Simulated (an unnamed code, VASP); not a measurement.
PF2 in VASP and in the unnamed code

The input INCAR:

```
PREC     = Accurate       # precision mode
ENCUT    = 600            # plane-wave cutoff, eV
EDIFF    = 1E-6           # SCF threshold, eV
ISMEAR   = 0              # smearing method
SIGMA    = 0.1            # smearing width, eV
LREAL    = False          # projectors in reciprocal space
LASPH    = True           # aspherical terms in the spheres
NELM     = 100            # most SCF steps
ALGO     = Normal         # electronic algorithm
ISIF     = 3              # what is computed and relaxed
LWAVE    = False          # write WAVECAR
LCHARG   = False          # write CHGCAR
GGA      = PE             # functional
IVDW     = 12             # dispersion correction
IBRION   = 2              # ionic algorithm
NSW      = 90             # ionic steps
EDIFFG   = -0.04          # ionic threshold
```

Contents of KPOINTS:

```
regular mesh
0
Gamma
  6 6 6
```

The input POSCAR:

```
PF2
1.0
    3.9253549200      0.0000000000      0.0000000000
   -1.9626774600      3.3994570800      0.0000000000
    0.0000000000      0.0000000000      2.8309504600
P F
1 2
Direct
    0.0000000000      0.0000000000      0.0000000000
    0.3333333300      0.6666666700      0.5000000000
    0.6666666700      0.3333333300      0.5000000000
```

Input for the unnamed code:

```yaml
crystal:
  lattice:
    - [3.92535492, 0.0, 0.0]
    - [-1.96267746, 3.39945708, 0.0]
    - [0.0, 0.0, 2.83095046]
  atoms:
    - { symbol: P, position: [0.0, 0.0, 0.0] }
    - { symbol: F, position: [0.33333333, 0.66666667, 0.5] }
    - { symbol: F, position: [0.66666667, 0.33333333, 0.5] }
basis:
  ecutwfc: 420
kpoints:
  mp_grid: { grid: [6, 6, 6] }
hamiltonian:
  xc: pbe
  dispersion: d3bj
scf:
  occupations: { method: gaussian, width: 0.1 }
  lower_state_search: "off"
output:
  forces: true
  stress: true
  eigenvalues: true
relax:
  adjacent_minimum: "off"
  f_tol: 0.04
  max_steps: 70
  cell: { stress_tol: 0.4 }
```

Change from the starting cell: species swapped into the DyHg2 type (P6/mmm, No. 191).

Alike in both runs: task relaxation of cell and atoms; functional PBE; dispersion D3(BJ); k mesh 6 × 6 × 6; occupations gaussian, width 0.1 eV; no spin polarisation.

```csv
,VASP,unnamed code
version,VASP 6.6.1,unnamed code
potentials or method,"VASP PAW PBE potentials, release 64 (P, F), cutoff 600 eV","scalar-relativistic, plane waves, PAW"
valence electrons in the cell,19,19
```

```tsv
	VASP	unnamed code	unnamed code less VASP
gap on the k mesh at the Fermi level, each at its own relaxed structure (eV)	none	none	-
relaxed volume (Å³/atom)	10.47	10.51	+0.043
relaxed cell length with the largest relative difference (Å)	3.868	3.874	+0.0059
```

A gap of «none» marks a metal or a gap that the smearing closes. The unnamed code's warnings: dispersion switch in reach.

The k mesh is coarse, so the values compare programs but aren't converged. Noted on VASP's run: the volume moved by over 15 %.

How long it took:

- unnamed code: 12 s of wall time on 1 thread of an Intel Xeon at 2.7 GHz, started by `dft run input.yaml --threads 1 --pin off --max-ram 2560MiB --backend cpu --events-out ev --progress --plain --runs-dir out`.

Each time is that of a single run on a host shared with other jobs, which can slow it. The unnamed code's time covers its whole relaxation, of 8 steps. The unnamed code was a development build. These times show the scale of the cost.
